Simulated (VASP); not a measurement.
# AcBr2 in VASP: a series of runs

AcBr2 is run at these levels: PBE; tasks: single point, relaxation of shape and atoms at fixed volume.

Everything below comes from runs of VASP 6.6.1. Logs are shortened: lines on timing, memory, paths and dates and some standing lists are left out, and cuts for length are marked.

### Step 1. The cell of the first run

The structure is trigonal, space group P-3m1 (No. 164). Conventional cell: a = 4.205 Å, b = 4.205 Å, c = 8.703 Å, α = 90.00°, β = 90.00°, γ = 120.00°. Ac (site symmetry -3m) has 6 Br at 3.16 Å and 6 Ac at 4.21 Å within 4.3 Å. Within 4.3 Å of Br (site symmetry 3m) lie 3 Ac at 3.16 Å and 6 Br at 4.21 Å.

### Step 2. Single point, PBE

Input file INCAR:

```
PREC = Accurate
ENCUT = 520
EDIFF = 1E-7
ISMEAR = 0
SIGMA = 0.05
LREAL = False
LASPH = True
NELM = 100
ALGO = Normal
ISIF = 2
LWAVE = False
LCHARG = False
GGA = PE
NBANDS = 20
```

Input file KPOINTS:

```
Automatic mesh
0
Gamma
  10 10 4
```

Input file POSCAR:

```
AcBr2
1.0
    4.2051286333      0.0000000000      0.0000000000
   -2.1025643167      3.6417482227      0.0000000000
    0.0000000000      0.0000000000      8.7030957333
Ac Br
1 2
Direct
    0.0000000000      0.0000000000      0.0000000000
    0.3333333333      0.6666666667      0.2331413906
    0.6666666667      0.3333333333      0.7668586094
```

Potentials or basis: VASP PAW PBE potentials, release 64 (Ac, Br).

Command:

```
$ cat potpaw_PBE.64/Ac/POTCAR potpaw_PBE.64/Br/POTCAR > POTCAR
$ mpirun -np 1 vasp_std > vasp.out
```

OUTCAR:

```text
PREC = Accurate
   ENCUT = 520
   EDIFF = 1E-7
   ISMEAR = 0
   LREAL = False
   LASPH = True
   NELM = 100
   ISIF = 2
   GGA = PE

 ion  position               nearest neighbor table
   1  0.000  0.000  0.000-   2 3.16   3 3.16   3 3.16   2 3.16   3 3.16   2 3.16
   2  0.333  0.667  0.233-   1 3.16   1 3.16   1 3.16
   3  0.667  0.333  0.767-   1 3.16   1 3.16   1 3.16

  LATTYP: Found a hexagonal cell.
 ALAT       =     4.2051286333
 C/A-ratio  =     2.0696384088

  Lattice vectors:

 A1 = (   4.2051286333,   0.0000000000,   0.0000000000)
 A2 = (  -2.1025643167,   3.6417482227,   0.0000000000)
 A3 = (   0.0000000000,   0.0000000000,   8.7030957333)

Analysis of symmetry for initial positions (statically):
=====================================================================
 Subroutine PRICEL returns:
 Original cell was already a primitive cell.

 Routine SETGRP: Setting up the symmetry group for a
 hexagonal supercell.

 Subroutine GETGRP returns: Found 12 space group operations
 (whereof 12 operations were pure point group operations)
 out of a pool of 24 trial point group operations.

The static configuration has the point symmetry D_3d.

Analysis of symmetry for dynamics (positions and initial velocities):
=====================================================================
 Subroutine PRICEL returns:
 Original cell was already a primitive cell.

 Routine SETGRP: Setting up the symmetry group for a
 hexagonal supercell.

 Subroutine GETGRP returns: Found 12 space group operations
 (whereof 12 operations were pure point group operations)
 out of a pool of 24 trial point group operations.

The dynamic configuration has the point symmetry D_3d.

 Subroutine INISYM returns: Found 12 space group operations
 (whereof 12 operations are pure point group operations),
 and found     1 'primitive' translations

----------------------------------------------------------------------------------------

                                     Primitive cell

  volume of cell :     133.2794

  direct lattice vectors                    reciprocal lattice vectors
     4.205128633  0.000000000  0.000000000     0.237804854  0.137296696  0.000000000
    -2.102564317  3.641748223  0.000000000     0.000000000  0.274593393  0.000000000
     0.000000000  0.000000000  8.703095733     0.000000000  0.000000000  0.114901643

  length of vectors
     4.205128633  4.205128633  8.703095733     0.274593393  0.274593393  0.114901643

  position of ions in fractional coordinates (direct lattice)
     0.000000000  0.000000000  0.000000000
     0.333333333  0.666666667  0.233141391
     0.666666667  0.333333333  0.766858609

  ion indices of the primitive-cell ions
   primitive index   ion index
                 1           1
                 2           2
                 3           3

----------------------------------------------------------------------------------------

 KPOINTS: Automatic mesh

Automatic generation of k-mesh.
 Grid dimensions read from file:
 generate k-points for:   10   10    4

 Generating k-lattice:

  Cartesian coordinates                     Fractional coordinates (reciprocal lattice)
     0.023780485  0.013729670  0.000000000     0.100000000  0.000000000  0.000000000
     0.000000000  0.027459339  0.000000000     0.000000000  0.100000000  0.000000000
     0.000000000  0.000000000  0.028725411     0.000000000  0.000000000  0.250000000

  Length of vectors
     0.027459339  0.027459339  0.028725411

  Shift w.r.t. Gamma in fractional coordinates (k-lattice)
     0.000000000  0.000000000  0.000000000

 Subroutine IBZKPT returns following result:
 ===========================================

 Found     50 irreducible k-points:

 Following reciprocal coordinates:
            Coordinates               Weight
  0.000000  0.000000  0.000000      1.000000
  0.100000  0.000000  0.000000      6.000000
  0.200000  0.000000  0.000000      6.000000
  0.300000  0.000000  0.000000      6.000000
  0.400000  0.000000  0.000000      6.000000
  0.500000  0.000000  0.000000      3.000000
[... 16 lines left out ...]
  0.000000  0.400000  0.250000      6.000000
  0.500000  0.000000  0.250000      6.000000
 [... further k-points ...]
   k-points           NKPTS =     50   k-points in BZ     NKDIM =     50   number of bands    NBANDS=     20
   number of dos      NEDOS =    301   number of ions     NIONS =      3
   total plane-waves  NPLWV =  71680
   dimension x,y,z NGX =    32 NGY =   32 NGZ =   70
   dimension x,y,z NGXF=    64 NGYF=   64 NGZF=  140
   ions per type =               1   2
   NGX,Y,Z   is equivalent  to a cutoff of  12.65, 12.65, 13.37 a.u.
   NGXF,Y,Z  is equivalent  to a cutoff of  25.30, 25.30, 26.74 a.u.
 SYSTEM =  unknown system
   PREC   = accura    normal or accurate (medium, high low for compatibility)
   ISTART =      0    job   : 0-new  1-cont  2-samecut
   ICHARG =      2    charge: 1-file 2-atom 10-const
   ISPIN  =      1    spin polarized calculation?
   LNONCOLLINEAR =      F non collinear calculations
   LSORBIT =      F    spin-orbit coupling
   LASPH  =      T    aspherical Exc in radial PAW
   ENCUT  =  520.0 eV  38.22 Ry    6.18 a.u.   7.82  7.82 16.18*2*pi/ulx,y,z
   NELM   =    100;   NELMIN=  2; NELMDL= -5     # of ELM steps
   EDIFF  = 0.1E-06   stopping-criterion for ELM
   LREAL  =      F    real-space projection
   EDIFFG = 0.1E-05   stopping-criterion for IOM
   NSW    =      0    number of steps for IOM
   IBRION =     -1    ionic relax: 0-MD 1-quasi-New 2-CG
   NFREE  =      0    steps in history (QN), initial steepest desc. (CG)
   ISIF   =      2    stress and relaxation
   ISYM   =      2    0-nonsym 1-usesym 2-fastsym
   POTIM  = 0.5000    time-step for ionic-motion
   TEBEG  =    0.0;   TEEND  =   0.0 temperature during run
   PSTRESS=    0.0 pullay stress
   NELECT =      25.0000    total number of electrons
   NUPDOWN=      -1.0000    fix difference up-down
   EMIN   =  10.00;   EMAX   =-10.00  energy-range for DOS
   EFERMI =   0.00;   METHOD = LEGACY
   ISMEAR =     0;   SIGMA  =   0.05  broadening in eV -4-tet -1-fermi 0-gaus
   EFERMI_NEDOS =   21; number of points for ismear=-14 and -15
   IALGO  =     38    algorithm
   IMIX   =      4    mixing-type and parameters
     AMIX     =   0.40;   BMIX     =  1.00
     AMIX_MAG =   1.60;   BMIX_MAG =  1.00
  volume/ion in A,a.u.               =      44.43       299.80
  Fermi-wavevector in a.u.,A,eV,Ry     =   0.937131  1.770922 11.948845  0.878215
  Thomas-Fermi vector in A             =   2.064211
   LORBIT       =      0    0 simple, 1 ext, 2 COOP (PROOUT), +10 PAW based schemes
   GGA     = PE    functional components
   LHFCALC =     F    Hartree Fock is set to
   AEXX    =    0.0000 exact exchange contribution
   IVDW    =     0    specifies the selected vdW correction
   LEPSILON=     F    determine dielectric tensor
   LRPA    =     F    only Hartree local field effects (RPA)
 non-spin polarized calculation
 Gauss-broadening in eV      SIGMA  =   0.05
  energy-cutoff  :      520.00
  volume of cell :      133.28
 maximum number of plane-waves:      3615
   NGX = 15   NGY = 15   NGZ = 33

 number of electron      24.9999999 magnetization

 Free energy of the ion-electron system (eV)
  ---------------------------------------------------
  ext. energy  EPLUGINS =         0.00000000
  ---------------------------------------------------
  free energy    TOTEN  =       -12.38920942 eV

  energy without entropy =      -12.38275513  energy(sigma->0) =      -12.38598227

 E-fermi :   3.0105     XC(G=0):  -7.3559

 val. band max:        3.0037278585   @ k =   0.4000   0.2000   0.5000
 cond. band min:       3.0129676732   @ k =   0.1000   0.0000   0.2500
 fundamental gap:      0.0092398146
 Fermi energy:         3.0105261111

 k-point     1 :       0.0000    0.0000    0.0000
  band No.  band energies     occupation
      1     -33.4109      2.00000
      2     -14.4946      2.00000
      3     -13.6036      2.00000
      4     -12.9011      2.00000
      5     -12.9011      2.00000
      6     -12.0728      2.00000
[... 12 lines left out ...]
     19       6.0372      0.00000
     20       6.8661      0.00000

 k-point     2 :       0.1000    0.0000    0.0000
  band No.  band energies     occupation
      1     -33.4077      2.00000
      2     -14.4460      2.00000
      3     -13.7148      2.00000
      4     -12.9181      2.00000
      5     -12.8296      2.00000
      6     -12.1258      2.00000
[... 12 lines left out ...]
     19       6.2143      0.00000
     20       6.7618      0.00000

 k-point     3 :       0.2000    0.0000    0.0000
  band No.  band energies     occupation
      1     -33.3991      2.00000
      2     -14.3142      2.00000
      3     -13.9327      2.00000
      4     -12.9620      2.00000
      5     -12.7191      2.00000
      6     -12.2621      2.00000
[... 12 lines left out ...]
     19       6.5468      0.00000
     20       6.7957      0.00000

 k-point     4 :       0.3000    0.0000    0.0000
  band No.  band energies     occupation
      1     -33.3886      2.00000
      2     -14.2672      2.00000
      3     -13.9797      2.00000
      4     -13.0154      2.00000
      5     -12.7504      2.00000
      6     -12.3624      2.00000
[... 12 lines left out ...]
     19       6.5580      0.00000
     20       6.9253      0.00000

 k-point     5 :       0.4000    0.0000    0.0000
  band No.  band energies     occupation
      1     -33.3800      2.00000
      2     -14.3994      2.00000
      3     -13.7174      2.00000
      4     -13.0578      2.00000
      5     -13.0027      2.00000
      6     -12.3416      2.00000
[... 12 lines left out ...]
     19       6.7362      0.00000
     20       7.1795      0.00000
[... 353 lines left out ...]
      6     -12.3611      2.00000
[... 12 lines left out ...]
     19       6.5356      0.00000
     20       7.0594      0.00000

 k-point    22 :       0.4000    0.0000    0.2500
  band No.  band energies     occupation
      1     -33.3800      2.00000
      2     -14.3993      2.00000
      3     -13.7177      2.00000
      4     -13.0578      2.00000
      5     -13.0024      2.00000
      6     -12.3418      2.00000
[... 12 lines left out ...]
     19       6.8330      0.00000
     20       7.1730      0.00000

 k-point    23 :       0.0000    0.4000    0.2500
  band No.  band energies     occupation
      1     -33.3800      2.00000
      2     -14.3986      2.00000
      3     -13.7189      2.00000
      4     -13.0578      2.00000
      5     -13.0033      2.00000
      6     -12.3400      2.00000
[... 12 lines left out ...]
     19       6.7053      0.00000
     20       7.2379      0.00000

 k-point    24 :       0.5000    0.0000    0.2500
  band No.  band energies     occupation
      1     -33.3767      2.00000
      2     -14.4549      2.00000
      3     -13.4742      2.00000
      4     -13.2483      2.00000
      5     -13.0738      2.00000
      6     -12.3213      2.00000
[... 12 lines left out ...]
     19       6.7470      0.00000
     20       7.1859      0.00000

 [... further k-points ...]
[... 5 lines left out ...]
  --------------------------------------------------------------------------------------
  -------------------------------------------------------------------------------------
  Total       -0.1101001     -0.1101001     -0.0962298      0.0000000      0.0000000     -0.0000000
  in kB       -1.3235350     -1.3235350     -1.1567976      0.0000000      0.0000000     -0.0000000
  external PRESSURE =      -1.2679559 kB  Pullay stress =       0.0000000 kB

 VOLUME and BASIS-vectors are now :
 -----------------------------------------------------------------------------
  energy-cutoff  :      520.00
  volume of cell :      133.28
      direct lattice vectors                 reciprocal lattice vectors
     4.205128633  0.000000000  0.000000000     0.237804854  0.137296696  0.000000000
    -2.102564317  3.641748223  0.000000000     0.000000000  0.274593393  0.000000000
     0.000000000  0.000000000  8.703095733     0.000000000  0.000000000  0.114901643

 POSITION                                       TOTAL-FORCE (eV/Angst)
 -----------------------------------------------------------------------------------
      0.00000      0.00000      0.00000        -0.000000      0.000000     -0.000000
     -0.00000      2.42783      2.02905         0.000000      0.000000     -0.003886
      2.10256      1.21392      6.67404         0.000000     -0.000000      0.003886
 -----------------------------------------------------------------------------------
    total drift:                                0.000000     -0.000000      0.000000

  FREE ENERGIE OF THE ION-ELECTRON SYSTEM (eV)
  ---------------------------------------------------
  free  energy   TOTEN  =       -12.3892094154 eV

  energy  without entropy=      -12.3827551324  energy(sigma->0) =      -12.38598227
```

Wall time 3.3 min (1 thread of AMD EPYC 7R43 (Zen 3), shared host); peak memory 0.31 GiB.

Results:

- Free energy: -12.3892 eV
- Pressure: -0.1 GPa
- Largest force: 0.004 eV/Å
- Band gap on the k mesh: zero (an odd number of electrons rules out a gap without spin polarisation)

Forces on the atoms (eV/Å):
```
Ac   0.000  0.000  0.000
Br   0.000  0.000 -0.004
Br   0.000  0.000  0.004
```

Caveat: spin-orbit coupling is left out, which moves the levels of the heavy elements; this functional lacks dispersion, which binds layers or chains, so the pressure and a relaxed spacing across them are unreliable; an odd number of electrons without spin polarisation forces a metal; a magnetic or distorted state may lie lower.

### Step 3. Relaxation of shape and atoms at fixed volume, PBE

Input file INCAR:

```
SYSTEM = AcBr2
ALGO = Normal ; EDIFF = 1E-6
EDIFFG = -0.01 ; ENCUT = 600
GGA = PE ; IBRION = 2
ISIF = 4 ; ISMEAR = 0
LASPH = .True. ; LCHARG = .False.
LREAL = .False. ; LWAVE = .False.
NELM = 100 ; NSW = 60
PREC = Accurate ; SIGMA = 0.05
```

Input file KPOINTS:

```
k-points
0
Gamma
  10 10 4
  0 0 0
```

Input file POSCAR:

```
AcBr2
1.0
    4.2367922206      0.0000000000      0.0000000000
   -2.1183961103      3.6691696936      0.0000000000
    0.0000000000      0.0000000000      8.5734969809
Ac Br
1 2
Direct
    0.0000000000      0.0000000000      0.0000000000
    0.3333333333      0.6666666667      0.2323845229
    0.6666666667      0.3333333333      0.7676154771
```

Potentials or basis: VASP PAW PBE potentials, release 64 (Ac, Br).

Command:

```
$ cat potpaw_PBE.64/Ac/POTCAR potpaw_PBE.64/Br/POTCAR > POTCAR
$ mpirun -np 1 vasp_std > vasp.out
```

Wall time 14 min (1 thread of AMD EPYC 7R43 (Zen 3), shared host); peak memory 0.36 GiB.

Results (log left out):

```yaml
Free_energy: -12.3891 eV
Energy_gained_by_relaxing: 0.6 meV/atom
Ionic_steps: 8
Pressure_after_relaxing: -0.1 GPa
Largest_force_after_relaxing: 0.007 eV/Å
Band_gap_on_the_k_mesh: zero (an odd number of electrons rules out a gap without spin polarisation)
```

Forces in eV/Å, atoms in the order of the input:
```
Ac   0.000  0.000  0.000
Br   0.000  0.000 -0.007
Br   0.000  0.000  0.007
```

The path:
| step | energy change (eV) | largest force (eV/Å) | pressure (GPa) | volume (Å³) |
| --- | --- | --- | --- | --- |
| 1 | 0.0000 | 0.0419 | -0.06 | 133.28 |
| 2 | -0.0006 | 0.0289 | -0.09 | 133.28 |
| 3 | -0.0015 | 0.0022 | -0.16 | 133.28 |
| 4 | -0.0015 | 0.0131 | -0.18 | 133.28 |
| 5 | -0.0015 | 0.0158 | -0.19 | 133.28 |
| 6 | -0.0015 | 0.0170 | -0.20 | 133.28 |
| 7 | -0.0016 | 0.0139 | -0.18 | 133.28 |
| 8 | -0.0017 | 0.0070 | -0.13 | 133.28 |

Final structure:
```xyz
3
Lattice="4.2036 0.0000 0.0000 -2.1018 3.6404 0.0000 0.0000 0.0000 8.7094" Properties=species:S:1:pos:R:3 pbc="T T T"
Ac    0.0000    0.0000    0.0000
Br    0.0000    2.4269    2.0312
Br    2.1018    1.2135    6.6782
```

Levels at points of the mesh, in eV from the Fermi level:
| k point | band 10 | band 11 | band 12 | band 13 | band 14 | band 15 |
| --- | --- | --- | --- | --- | --- | --- |
| (0.00, 0.00, 0.00) | -4.44 | -3.98 | -3.98 | -0.26 | 1.14 | 1.26 |
| (0.50, 0.00, 0.00) | -4.67 | -4.35 | -4.15 | -0.66 | 2.36 | 3.11 |
| (0.00, 0.00, 0.50) | -4.46 | -3.99 | -3.99 | 0.04 | 1.26 | 1.26 |
| (0.50, 0.00, 0.50) | -4.68 | -4.30 | -4.13 | -0.68 | 2.30 | 2.83 |

Caveat: spin-orbit coupling is left out, which moves the levels of the heavy elements; this functional lacks dispersion, which binds layers or chains, so the pressure and a relaxed spacing across them are unreliable; an odd number of electrons without spin polarisation forces a metal; a magnetic or distorted state may lie lower.

### Step 4. Single point, PBE

Input file INCAR:

```
SYSTEM = AcBr2
ALGO = Normal ; EDIFF = 1E-7
ENCUT = 520 ; GGA = PE
ISIF = 2 ; ISMEAR = 0
LASPH = .TRUE. ; LCHARG = .TRUE.
LELF = .TRUE. ; LREAL = .FALSE.
LVHAR = .TRUE. ; LWAVE = .FALSE.
NBANDS = 20 ; NELM = 100
PREC = Accurate ; SIGMA = 0.05
```

Input file KPOINTS:

```
k-points
0
G
  6 6 4
  0 0 0
```

Input file POSCAR:

```
AcBr2
1.0
    4.5699115028      0.0000000000      0.0000000000
   -2.2849557513      3.9576594545      0.0000000000
    0.0000000000      0.0000000000      7.3722157262
Ac Br
1 2
Direct
    0.0000000000      0.0000000000      0.0000000000
    0.3333333333      0.6666666667      0.2520000000
    0.6666666667      0.3333333333      0.7480000000
```

Command:

```
$ cat potpaw_PBE.64/Ac/POTCAR potpaw_PBE.64/Br/POTCAR > POTCAR
$ mpirun -np 1 vasp_std > vasp.out
```

Run time: 1.8 min. Hardware: 1 thread of AMD EPYC 7R43 (Zen 3), shared host; peak memory 0.25 GiB.

It converged, with:

```yaml
Free_energy: -12.2150 eV
Pressure: -2.3 GPa
Largest_force: 0.206 eV/Å
Band_gap_on_the_k_mesh: zero (an odd number of electrons rules out a gap without spin polarisation)
```

Forces in eV/Å, atoms in the order of the input:
```
Ac   0.000  0.000  0.000
Br   0.000  0.000 -0.206
Br   0.000  0.000  0.206
```

Stress tensor (GPa, compression positive):
```
-2.96  0.00  0.00
 0.00 -2.96  0.00
 0.00  0.00 -0.94
```

Levels at points of the mesh, in eV from the Fermi level:
| k point | band 8 | band 9 | band 10 | band 11 | band 12 | band 13 | band 14 | band 15 | band 16 | band 17 |
| --- | --- | --- | --- | --- | --- | --- | --- | --- | --- | --- |
| (0.00, 0.00, 0.00) | -5.21 | -5.21 | -4.58 | -4.58 | -4.54 | -0.28 | 0.74 | 0.81 | 0.81 | 1.78 |
| (0.50, 0.00, 0.00) | -5.21 | -5.15 | -5.05 | -4.83 | -4.76 | -0.44 | 1.97 | 2.30 | 2.71 | 2.80 |
| (0.00, 0.00, 0.50) | -5.17 | -5.17 | -5.04 | -4.63 | -4.63 | 0.57 | 0.73 | 0.78 | 0.78 | 1.80 |
| (0.50, 0.00, 0.50) | -5.23 | -5.18 | -5.18 | -4.66 | -4.63 | -0.38 | 1.88 | 2.11 | 2.46 | 2.80 |

Caveat: spin-orbit coupling is left out, which moves the levels of the heavy elements; this functional lacks dispersion, which binds layers or chains, so the pressure and a relaxed spacing across them are unreliable; an odd number of electrons without spin polarisation forces a metal; a magnetic or distorted state may lie lower.

(Continued in part 2 of 2.)

The gap in the log of VASP goes by the Fermi energy; the results here count the filled bands.